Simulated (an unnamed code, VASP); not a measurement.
**MgSe: VASP beside the unnamed code**

```
CELL_PARAMETERS angstrom
0.00000 2.98841 2.98841
2.98841 0.00000 2.98841
2.98841 2.98841 0.00000
ATOMIC_POSITIONS crystal
Mg 0.00000 0.00000 0.00000
Se 0.25000 0.25000 0.25000
```

Change from the starting cell: hydrostatic strain +0.5%.

Alike in both runs: task single point; functional r2SCAN; k mesh 8 × 8 × 8; no spin polarisation.

|  | VASP | unnamed code |
| --- | --- | --- |
| version | VASP 6.6.1 | unnamed code |
| potentials or method | VASP PAW PBE potentials, release 64 (Mg, Se) | plane waves, PAW |
| plane-wave cutoff (eV) | 660 | 500 |
| occupations | gaussian, width 0.01 eV | fixed |
| valence electrons in the cell | 8 | 26 |

```tsv
	VASP	unnamed code	unnamed code less VASP
gap on the k mesh at the Fermi level (eV)	3.25	3.26	+0.016
pressure (GPa)	-0.9	-0.7	+0.21
```

VASP's potentials were made for PBE, not for r2SCAN. VASP's potentials hold 8 valence electrons a cell and the unnamed code's 26, so a difference there can come from the potentials and not from the codes.

Run times:

|  | VASP | unnamed code |
| --- | --- | --- |
| wall time | not given | 2.8 s |
| run on | 1 core | 4 threads |
| processor | Intel Xeon Platinum 8375C (Ice Lake) | Arm Neoverse V1 |
| launch command | `mpirun -np 1 vasp_std > vasp.out` | `dft run input.yaml --threads 4 --pin off --max-ram 4608MiB --backend cpu --events-out ev --progress --plain --runs-dir out` |

Each time is that of a single run on a host shared with other jobs, which can slow it. A time includes anything else that the run computed. The unnamed code was a development build. These times show the scale of the cost.
